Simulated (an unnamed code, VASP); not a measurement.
# CoSi in VASP and in the unnamed code

```
CELL_PARAMETERS angstrom
0.00000 -4.38583 0.00000
0.00000 0.00000 -4.38583
8.77165 0.00000 0.00000
ATOMIC_POSITIONS crystal
Co 0.85436 0.85436 0.07282
Co 0.85436 0.85436 0.57282
Co 0.14564 0.35436 0.17718
Co 0.14564 0.35436 0.67718
Co 0.64564 0.14564 0.32282
Co 0.64564 0.14564 0.82282
Co 0.35436 0.64564 0.42718
Co 0.35436 0.64564 0.92718
Si 0.15667 0.15667 0.42166
Si 0.15667 0.15667 0.92166
Si 0.84333 0.65667 0.32834
Si 0.84333 0.65667 0.82834
Si 0.34333 0.84333 0.17166
Si 0.34333 0.84333 0.67166
Si 0.65667 0.34333 0.07834
Si 0.65667 0.34333 0.57834
```

Alike in both runs: task single point; functional PBEsol; k mesh 9 × 9 × 5; occupations gaussian, width 0.15 eV; no spin polarisation.

|  | VASP | unnamed code |
| --- | --- | --- |
| version | VASP 6.6.1 | unnamed code |
| potentials or method | VASP PAW PBE potentials, release 64 (Co, Si) | scalar-relativistic, plane waves, PAW |
| plane-wave cutoff (eV) | 520 | 420 |
| valence electrons in the cell | 104 | 168 |

```csv
,VASP,unnamed code,unnamed code less VASP
gap on the k mesh at the Fermi level (eV),none,none,-
pressure (GPa),0.1,0.0,-0.15
```

VASP's potentials were made for PBE, not for PBEsol. A gap of «none» marks a metal or a gap that the smearing closes. VASP's potentials hold 104 valence electrons a cell and the unnamed code's 168, so a difference there can come from the potentials and not from the codes.

Run times:

|  | VASP | unnamed code |
| --- | --- | --- |
| wall time | not given | 124 s |
| run on | 1 core | 2 threads |
| processor | virtual AMD Turin | Arm Neoverse V2 |
| launch command | `mpirun -np 1 vasp_std > vasp.out` | `dft run input.yaml --threads 2 --pin off --max-ram 5120MiB --backend cpu --events-out ev --progress --plain --runs-dir out` |

Each time is that of a single run on a host shared with other jobs, which can slow it. A run may also have computed things that aren't shown. The unnamed code was a development build.
